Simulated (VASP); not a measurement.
SiS2: single point with LDA

SiS2:

```
S Si
1.0
    -2.77961    2.77961    4.33698
     2.77961   -2.77961    4.33698
     2.77961    2.77961   -4.33698
S Si
4 2
Direct
  0.65799 0.62500 0.53299
  0.37500 0.90799 0.03299
  0.87500 0.34201 0.96701
  0.09201 0.12500 0.46701
  0.00000 0.00000 0.00000
  0.75000 0.25000 0.50000
```

* Program: VASP 6.6.1
* Task: single point
* Functional: LDA
* Potentials or basis: VASP PAW LDA potentials, release 64 (S, Si)
* Cutoff: 500 eV
* k mesh: 6 × 6 × 6
* Occupations: gaussian, width 0.01 eV
* Spin: no spin polarisation

- Pressure: -1.8 GPa
- Largest force: 0.036 eV/Å
- Band gap on the k mesh: 3.01 eV (least direct gap 3.16 eV)

Forces in eV/Å, atoms in the order of the input:
```
S    0.000 -0.036  0.000
S   -0.036  0.000  0.000
S    0.036  0.000  0.000
S    0.000  0.036  0.000
Si   0.000  0.000  0.000
Si   0.000  0.000  0.000
```

Stress tensor (GPa, compression positive):
```
-1.71  0.00  0.00
 0.00 -1.71  0.00
 0.00  0.00 -2.06
```

Levels at points of the mesh, in eV from the valence-band top:
```tsv
k point	band 12	band 13	band 14	band 15	band 16	band 17	band 18	band 19	band 20	band 21
(0.00, 0.00, 0.00)	-1.37	-1.37	-0.51	-0.51	-0.15	3.01	4.01	4.25	5.55	5.55
(0.50, 0.00, 0.00)	-2.20	-1.04	-0.97	-0.32	-0.24	3.65	4.35	4.48	4.83	6.00
(0.50, 0.50, 0.00)	-1.84	-0.76	-0.76	-0.23	-0.23	3.68	3.68	4.56	4.56	5.21
(0.50, 0.50, 0.50)	-1.94	-1.87	-1.87	-0.17	-0.17	3.40	3.40	3.52	3.52	5.86
```

Run time: 3.1 min on 1 thread of Intel Xeon 8259CL (shared host), peak memory 0.28 GiB.

A k mesh can miss the band edges.
